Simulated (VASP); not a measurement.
# Al3GaN4 (P4/mmm) in VASP: relaxation of cell and atoms with PBE

Aim: the relaxation of cell and atoms of Al3GaN4 with PBE.

Everything below comes from runs of VASP 6.6.1. Logs are shortened: lines on timing, memory, paths and dates and some standing lists are left out, and cuts for length are marked.

## 1. The cell of the first run

It takes space group P4/mmm (No. 123, tetragonal). The conventional cell has a = 2.915 Å, b = 2.915 Å, c = 8.259 Å, α = 90.00°, β = 90.00°, γ = 90.00°. Within 2.7 Å of Al (site symmetry 4/mmm) lie 6 N at 2.01 to 2.06 Å. Within 2.7 Å of Al (site symmetry 4mm) lie 6 N at 2.03 to 2.10 Å. Within 2.7 Å of Ga (site symmetry 4/mmm) lie 6 N at 2.06 to 2.12 Å. N (site symmetry 4mm) has 5 Al at 2.01 to 2.06 Å and 1 Ga at 2.12 Å within 2.7 Å. Within 2.7 Å of N (site symmetry 4/mmm) lie 6 Al at 2.03 to 2.06 Å. Within 2.7 Å of N (site symmetry 4/mmm) lie 4 Ga at 2.06 Å and 2 Al at 2.10 Å.

## 2. Relaxation of cell and atoms, PBE

INCAR reads:

```
  PREC = Accurate
  ENCUT = 600
  EDIFF = 1E-7
  ISMEAR = 0
  SIGMA = 0.02
  LREAL = F
  LASPH = T
  NELM = 100
  ALGO = Normal
  ISIF = 3
  LWAVE = F
  LCHARG = F
  GGA = PE
  IBRION = 2
  NSW = 100
  EDIFFG = -0.01
```

KPOINTS reads:

```
Automatic mesh
0
Gamma
  10 10 4
```

POSCAR reads:

```
Al3GaN4
1.0
    2.9146333072      0.0000000000      0.0000000000
    0.0000000000      2.9146333072      0.0000000000
    0.0000000000      0.0000000000      8.2588078282
Al Ga N
3 1 4
Direct
    0.0000000000      0.0000000000      0.0000000000
    0.5000000000      0.5000000000      0.2457759432
    0.5000000000      0.5000000000      0.7542240568
    0.0000000000      0.0000000000      0.5000000000
    0.0000000000      0.0000000000      0.7561575022
    0.5000000000      0.5000000000      0.0000000000
    0.0000000000      0.0000000000      0.2438424978
    0.5000000000      0.5000000000      0.5000000000
```

Potentials or basis: VASP PAW PBE potentials, release 64 (Al, Ga_d, N).

Launch:

```sh
cat potpaw_PBE.64/Al/POTCAR potpaw_PBE.64/Ga_d/POTCAR potpaw_PBE.64/N/POTCAR > POTCAR
mpirun -np 1 vasp_std > vasp.out
```

OUTCAR:

```text
PREC = Accurate
   ENCUT = 600
   EDIFF = 1E-7
   ISMEAR = 0
   LREAL = F
   LASPH = T
   NELM = 100
   ISIF = 3
   GGA = PE
   IBRION = 2
   NSW = 100
   EDIFFG = -0.01

 ion  position               nearest neighbor table
   1  0.000  0.000  0.000-   5 2.01   7 2.01   6 2.06   6 2.06   6 2.06   6 2.06   3 2.89   3 2.89
                             2 2.89   3 2.89   2 2.89   2 2.89   3 2.89   2 2.89
   2  0.500  0.500  0.246-   6 2.03   7 2.06   7 2.06   7 2.06   7 2.06   8 2.10   1 2.89   1 2.89
                             1 2.89   1 2.89   4 2.94   4 2.94   4 2.94   4 2.94
   3  0.500  0.500  0.754-   6 2.03   5 2.06   5 2.06   5 2.06   5 2.06   8 2.10   1 2.89   1 2.89
                             1 2.89   1 2.89   4 2.94   4 2.94   4 2.94   4 2.94
   4  0.000  0.000  0.500-   8 2.06   8 2.06   8 2.06   8 2.06   5 2.12   7 2.12   3 2.94   3 2.94
                             2 2.94   3 2.94   2 2.94   2 2.94   3 2.94   2 2.94
   5  0.000  0.000  0.756-   1 2.01   3 2.06   3 2.06   3 2.06   3 2.06   4 2.12
   6  0.500  0.500  0.000-   2 2.03   3 2.03   1 2.06   1 2.06   1 2.06   1 2.06
   7  0.000  0.000  0.244-   1 2.01   2 2.06   2 2.06   2 2.06   2 2.06   4 2.12
   8  0.500  0.500  0.500-   4 2.06   4 2.06   4 2.06   4 2.06   2 2.10   3 2.10

  LATTYP: Found a simple tetragonal cell.
 ALAT       =     2.9146333072
 C/A-ratio  =     2.8335666815

  Lattice vectors:

 A1 = (   2.9146333072,   0.0000000000,   0.0000000000)
 A2 = (   0.0000000000,   2.9146333072,   0.0000000000)
 A3 = (   0.0000000000,   0.0000000000,   8.2588078282)

Analysis of symmetry for initial positions (statically):
=====================================================================
 Subroutine PRICEL returns:
 Original cell was already a primitive cell.

 Routine SETGRP: Setting up the symmetry group for a
 simple tetragonal supercell.

 Subroutine GETGRP returns: Found 16 space group operations
 (whereof 16 operations were pure point group operations)
 out of a pool of 16 trial point group operations.

The static configuration has the point symmetry D_4h.

Analysis of symmetry for dynamics (positions and initial velocities):
=====================================================================
 Subroutine PRICEL returns:
 Original cell was already a primitive cell.

 Routine SETGRP: Setting up the symmetry group for a
 simple tetragonal supercell.

 Subroutine GETGRP returns: Found 16 space group operations
 (whereof 16 operations were pure point group operations)
 out of a pool of 16 trial point group operations.

The dynamic configuration has the point symmetry D_4h.

 Subroutine INISYM returns: Found 16 space group operations
 (whereof 16 operations are pure point group operations),
 and found     1 'primitive' translations

----------------------------------------------------------------------------------------

                                     Primitive cell

  volume of cell :      70.1593

  direct lattice vectors                    reciprocal lattice vectors
     2.914633307  0.000000000  0.000000000     0.343096333  0.000000000  0.000000000
     0.000000000  2.914633307  0.000000000     0.000000000  0.343096333  0.000000000
     0.000000000  0.000000000  8.258807828     0.000000000  0.000000000  0.121082851

  length of vectors
     2.914633307  2.914633307  8.258807828     0.343096333  0.343096333  0.121082851

  position of ions in fractional coordinates (direct lattice)
     0.000000000  0.000000000  0.000000000
     0.500000000  0.500000000  0.245775943
     0.500000000  0.500000000  0.754224057
     0.000000000  0.000000000  0.500000000
     0.000000000  0.000000000  0.756157502
     0.500000000  0.500000000  0.000000000
     0.000000000  0.000000000  0.243842498
     0.500000000  0.500000000  0.500000000

  ion indices of the primitive-cell ions
   primitive index   ion index
                 1           1
                 2           2
                 3           3
                 4           4
                 5           5
                 6           6
                 7           7
                 8           8

----------------------------------------------------------------------------------------

 KPOINTS: Automatic mesh

Automatic generation of k-mesh.
 Grid dimensions read from file:
 generate k-points for:   10   10    4

 Generating k-lattice:

  Cartesian coordinates                     Fractional coordinates (reciprocal lattice)
     0.034309633  0.000000000  0.000000000     0.100000000  0.000000000  0.000000000
     0.000000000  0.034309633  0.000000000     0.000000000  0.100000000  0.000000000
     0.000000000  0.000000000  0.030270713     0.000000000  0.000000000  0.250000000

  Length of vectors
     0.034309633  0.034309633  0.030270713

  Shift w.r.t. Gamma in fractional coordinates (k-lattice)
     0.000000000  0.000000000  0.000000000

 Subroutine IBZKPT returns following result:
 ===========================================

 Found     63 irreducible k-points:

 Following reciprocal coordinates:
            Coordinates               Weight
  0.000000  0.000000  0.000000      1.000000
  0.100000  0.000000  0.000000      4.000000
  0.200000  0.000000  0.000000      4.000000
  0.300000  0.000000  0.000000      4.000000
  0.400000  0.000000  0.000000      4.000000
  0.500000  0.000000  0.000000      2.000000
[... 16 lines left out ...]
  0.100000  0.000000  0.250000      8.000000
  0.200000  0.000000  0.250000      8.000000
 [... further k-points ...]
   k-points           NKPTS =     63   k-points in BZ     NKDIM =     63   number of bands    NBANDS=     26
   number of dos      NEDOS =    301   number of ions     NIONS =      8
   total plane-waves  NPLWV =  40320
   dimension x,y,z NGX =    24 NGY =   24 NGZ =   70
   dimension x,y,z NGXF=    48 NGYF=   48 NGZF=  140
   ions per type =               3   1   4
   NGX,Y,Z   is equivalent  to a cutoff of  13.69, 13.69, 14.09 a.u.
   NGXF,Y,Z  is equivalent  to a cutoff of  27.38, 27.38, 28.18 a.u.
 SYSTEM =  unknown system
   PREC   = accura    normal or accurate (medium, high low for compatibility)
   ISTART =      0    job   : 0-new  1-cont  2-samecut
   ICHARG =      2    charge: 1-file 2-atom 10-const
   ISPIN  =      1    spin polarized calculation?
   LNONCOLLINEAR =      F non collinear calculations
   LSORBIT =      F    spin-orbit coupling
   LASPH  =      T    aspherical Exc in radial PAW
   ENCUT  =  600.0 eV  44.10 Ry    6.64 a.u.   5.82  5.82 16.49*2*pi/ulx,y,z
   NELM   =    100;   NELMIN=  2; NELMDL= -5     # of ELM steps
   EDIFF  = 0.1E-06   stopping-criterion for ELM
   LREAL  =      F    real-space projection
   EDIFFG = -.1E-01   stopping-criterion for IOM
   NSW    =    100    number of steps for IOM
   IBRION =      2    ionic relax: 0-MD 1-quasi-New 2-CG
   NFREE  =      1    steps in history (QN), initial steepest desc. (CG)
   ISIF   =      3    stress and relaxation
   ISYM   =      2    0-nonsym 1-usesym 2-fastsym
   POTIM  = 0.5000    time-step for ionic-motion
   TEBEG  =    0.0;   TEEND  =   0.0 temperature during run
   PSTRESS=    0.0 pullay stress
   NELECT =      42.0000    total number of electrons
   NUPDOWN=      -1.0000    fix difference up-down
   EMIN   =  10.00;   EMAX   =-10.00  energy-range for DOS
   EFERMI =   0.00;   METHOD = LEGACY
   ISMEAR =     0;   SIGMA  =   0.02  broadening in eV -4-tet -1-fermi 0-gaus
   EFERMI_NEDOS =   21; number of points for ismear=-14 and -15
   IALGO  =     38    algorithm
   IMIX   =      4    mixing-type and parameters
     AMIX     =   0.40;   BMIX     =  1.00
     AMIX_MAG =   1.60;   BMIX_MAG =  1.00
  volume/ion in A,a.u.               =       8.77        59.18
  Fermi-wavevector in a.u.,A,eV,Ry     =   1.379737  2.607324 25.901046  1.903673
  Thomas-Fermi vector in A             =   2.504679
   LORBIT       =      0    0 simple, 1 ext, 2 COOP (PROOUT), +10 PAW based schemes
   GGA     = PE    functional components
   LHFCALC =     F    Hartree Fock is set to
   AEXX    =    0.0000 exact exchange contribution
   IVDW    =     0    specifies the selected vdW correction
   LEPSILON=     F    determine dielectric tensor
   LRPA    =     F    only Hartree local field effects (RPA)
 conjugate gradient relaxation of ions
 non-spin polarized calculation
 Gauss-broadening in eV      SIGMA  =   0.02
  energy-cutoff  :      600.00
  volume of cell :       70.16
 maximum number of plane-waves:      2384
 NGX is ok and might be reduce to    24
   NGX = 11   NGY = 11   NGZ = 33

--------------------------------------- Ionic step        1  -------------------------------------------

 number of electron      41.9999994 magnetization

 Free energy of the ion-electron system (eV)
  ---------------------------------------------------
  ext. energy  EPLUGINS =         0.00000000
  ---------------------------------------------------
  free energy    TOTEN  =       -54.64424856 eV

  energy without entropy =      -54.64424856  energy(sigma->0) =      -54.64424856

------------------------ aborting loop because EDIFF is reached ----------------------------------------

  FORCE on cell =-STRESS in cart. coord.  units (eV):
  Direction    XX          YY          ZZ          XY          YZ          ZX
  --------------------------------------------------------------------------------------
  -------------------------------------------------------------------------------------
  Total       -0.0638666     -0.0638666     -0.0288547      0.0000000      0.0000000      0.0000000
  in kB       -1.4584753     -1.4584753     -0.6589341      0.0000000      0.0000000      0.0000000
  external PRESSURE =      -1.1919616 kB  Pullay stress =       0.0000000 kB
[... 69 lines left out ...]
  energy  without entropy=      -54.6442699100  energy(sigma->0) =      -54.64426991

--------------------------------------- Ionic step        3  -------------------------------------------

 number of electron      41.9999994 magnetization

 Free energy of the ion-electron system (eV)
  ---------------------------------------------------
  ext. energy  EPLUGINS =         0.00000000
  ---------------------------------------------------
  free energy    TOTEN  =       -54.64428037 eV

  energy without entropy =      -54.64428037  energy(sigma->0) =      -54.64428037

 E-fermi :   9.1320     XC(G=0): -12.3858

 val. band max:        9.0299264681   @ k =   0.5000   0.0000   0.0000
 cond. band min:      11.3531349934   @ k =   0.5000   0.5000   0.0000
 fundamental gap:      2.3232085253
 Fermi energy:         9.1320194070

 k-point     1 :       0.0000    0.0000    0.0000
  band No.  band energies     occupation
      1      -8.1890      2.00000
      2      -6.9744      2.00000
      3      -6.5067      2.00000
      4      -5.3538      2.00000
      5      -4.8403      2.00000
      6      -4.5720      2.00000
[... 685 lines left out ...]
     25      15.9083      0.00000
     26      17.2789      0.00000

 [... further k-points ...]
[... 5 lines left out ...]
  --------------------------------------------------------------------------------------
  -------------------------------------------------------------------------------------
  Total        0.0066621      0.0066621      0.0294961      0.0000000     -0.0000000      0.0000000
  in kB        0.1522297      0.1522297      0.6739857      0.0000000     -0.0000000      0.0000000
  external PRESSURE =       0.3261484 kB  Pullay stress =       0.0000000 kB
[... 23 lines left out ...]
  FREE ENERGIE OF THE ION-ELECTRON SYSTEM (eV)
  ---------------------------------------------------
  free  energy   TOTEN  =       -54.6442803693 eV

  energy  without entropy=      -54.6442803693  energy(sigma->0) =      -54.64428037

 reached required accuracy - stopping structural energy minimisation
```

It took 7.9 min on 1 thread of Oxide Virtual Turin-like, shared host; peak memory 0.25 GiB.

What came out:

```yaml
Free_energy: -54.6443 eV
Relaxed_volume: 8.76 Å³/atom
Relaxed_cell: a = 2.914 Å, b = 2.914 Å, c = 8.258 Å, α = 90.00°, β = 90.00°, γ = 90.00°
Space_group_after_relaxing_to_0.1_Å: P4/mmm (No. 123)
Energy_gained_by_relaxing: 0.0 meV/atom
Ionic_steps: 3
Pressure_after_relaxing: 0.0 GPa
Largest_force_after_relaxing: 0.007 eV/Å
Band_gap_on_the_k_mesh: 2.32 eV (least direct gap 2.88 eV)
```

Forces in eV/Å, atoms in the order of the input:
```
Al   0.000  0.000  0.000
Al   0.000  0.000 -0.007
Al   0.000  0.000  0.007
Ga   0.000  0.000  0.000
N    0.000  0.000  0.005
N    0.000  0.000  0.000
N    0.000  0.000 -0.005
N    0.000  0.000  0.000
```

Final structure:
```cif
data_structure
_symmetry_space_group_name_H-M 'P 1'
_symmetry_Int_Tables_number 1
_cell_length_a 2.9139
_cell_length_b 2.9139
_cell_length_c 8.2579
_cell_angle_alpha 90.000
_cell_angle_beta 90.000
_cell_angle_gamma 90.000
_cell_volume 70.12
loop_
_atom_site_label
_atom_site_type_symbol
_atom_site_fract_x
_atom_site_fract_y
_atom_site_fract_z
_atom_site_occupancy
Al1 Al 0.00000 0.00000 0.00000 1
Al2 Al 0.50000 0.50000 0.24578 1
Al3 Al 0.50000 0.50000 0.75422 1
Ga1 Ga 0.00000 0.00000 0.50000 1
N1 N 0.00000 0.00000 0.75624 1
N2 N 0.50000 0.50000 0.00000 1
N3 N 0.00000 0.00000 0.24376 1
N4 N 0.50000 0.50000 0.50000 1
```

Levels at points of the mesh, in eV from the valence-band top:
```tsv
k point	band 17	band 18	band 19	band 20	band 21	band 22	band 23	band 24	band 25	band 26
(0.00, 0.00, 0.00)	-1.46	-1.46	-0.05	-0.03	-0.03	2.85	4.66	5.76	6.78	7.01
(0.50, 0.00, 0.00)	-0.96	-0.95	-0.91	-0.46	0.00	5.60	5.68	7.73	7.78	8.89
(0.50, 0.50, 0.00)	-3.77	-2.75	-2.71	-2.71	-2.66	2.32	4.05	6.02	6.02	7.22
(0.00, 0.00, 0.50)	-1.39	-0.74	-0.74	-0.35	-0.35	3.32	5.08	5.87	5.90	6.36
(0.50, 0.00, 0.50)	-1.68	-1.01	-0.95	-0.95	0.00	6.44	6.74	6.98	7.10	8.49
(0.50, 0.50, 0.50)	-3.44	-3.44	-3.37	-3.29	-3.23	3.19	5.42	5.57	5.81	7.24
```

A k mesh can miss the band edges.
